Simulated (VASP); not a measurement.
Here is a VASP 6.6.1 calculation.

Contents of INCAR:

```
SYSTEM = GaAs
PREC = Accurate
ENCUT = 520
EDIFF = 1E-6
ISMEAR = -1
SIGMA = 0.069
LREAL = Auto
LASPH = .TRUE.
NELM = 80
ALGO = Normal
ISIF = 2
LWAVE = .FALSE.
LCHARG = .FALSE.
GGA = PS
NBANDS = 86
```

KPOINTS

```
Automatic mesh
0
G
  2 2 2
  0 0 0
```

The input POSCAR:

```
GaAs
1.0
    0.0000000000      5.3378290000      5.3378290000
    5.3378290000      0.0000000000      5.3378290000
    5.3378290000      5.3378290000      0.0000000000
Ga As
8 8
Direct
   -0.0045117594     -0.0001568053      0.0046198558
   -0.0025326776     -0.0186173068      0.5069169507
   -0.0029292808      0.4952196858      0.0018018561
    0.0024542749      0.5027040956      0.4979873840
    0.5014951772      0.0043891440      0.0009221914
    0.4950593209      0.0040278548      0.5043773414
    0.4967002502      0.5125876082     -0.0078322104
    0.4841810219      0.5167129745      0.4985318001
    0.2509409724      0.2508594786      0.2524582560
    0.2535261058      0.2456101535      0.7466895249
    0.2499723202      0.7579346397      0.2488287841
    0.2506362605      0.7459754706      0.7547953484
    0.7428268122      0.2545314771      0.2539342306
    0.7470535306      0.2580927564      0.7437643656
    0.7610941639      0.7425695915      0.2475906403
    0.7647700966      0.7344652667      0.7520679287
```

Potentials or basis: VASP PAW PBE potentials, release 64 (Ga_d, As).

Run with:

```sh
$ cat potpaw_PBE.64/Ga_d/POTCAR potpaw_PBE.64/As/POTCAR > POTCAR
$ mpirun -np 1 vasp_std > vasp.out
```

Question: Predict the pressure.

Answer: 0.9 GPa.

Question: Predict the band gap on the k mesh.

Answer: Zero (band 72 reaches 5.62 eV, above the bottom of band 73 at 5.33 eV).

Question: Predict the largest force.

Answer: 0.506 eV/Å.

Stress tensor (GPa, compression positive):
```
 0.97  0.24  0.04
 0.24  0.83 -0.08
 0.04 -0.08  0.99
```

Caveat: the k points lie up to 0.51 Å⁻¹ apart; the PAW data sets were made with another functional, which shifts forces and pressure a little.

The PBEsol single point behind this (16 atoms in its input) took 19 min of wall time on one MPI rank of AMD EPYC 7R13 (Zen 3). The host was shared, so the time is rough.
